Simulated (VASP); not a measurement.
Here is a VASP 6.6.1 calculation.

Contents of INCAR:

```
SYSTEM = TiHgO3
PREC = Accurate
ENCUT = 600
EDIFF = 1E-6
ISMEAR = -1
SIGMA = 0.1
LREAL = .FALSE.
LASPH = .TRUE.
NELM = 120
ALGO = Normal
ISIF = 2
LWAVE = .FALSE.
LCHARG = .FALSE.
NBANDS = 29
GGA_COMPAT = .FALSE.
```

Contents of KPOINTS:

```
Automatic mesh
0
G
  6 6 6
  0 0 0
```

POSCAR

```
TiHgO3
1.0
    3.6524251622      0.0000000000      0.0000000000
    0.0000000000      3.6524251622      0.0000000000
    0.0000000000      0.0000000000      3.6524251622
Ti Hg O
1 1 3
Direct
    0.5000000000      0.5000000000      0.5000000000
    0.0000000000      0.0000000000      0.0000000000
    0.5000000000      0.5000000000      0.0000000000
    0.5000000000      0.0000000000      0.5000000000
    0.0000000000      0.5000000000      0.5000000000
```

Potentials or basis: VASP PAW LDA potentials, release 64 (Ti_sv, Hg, O).

The run is started by

```sh
$ cat potpaw_LDA.64/Ti_sv/POTCAR potpaw_LDA.64/Hg/POTCAR potpaw_LDA.64/O/POTCAR > POTCAR
$ mpirun -np 1 vasp_std > vasp.out
```

**Question.** What does it give for the band gap on the k mesh?

**Answer.** Zero (bands 21 and 22 overlap by 0.68 eV).

**Question.** Predict the pressure.

**Answer.** 41.8 GPa.

Caveat: the cell stands under pressure; spin-orbit coupling is left out, which moves the levels of the heavy elements; semilocal functionals often make such compounds metallic where correlation or magnetic order opens a gap, which also shifts bond lengths.

The LDA single point behind this (5 atoms in its input) needed 30 s of wall time on one MPI rank of Intel Xeon (Emerald Rapids). The host was shared with other jobs.
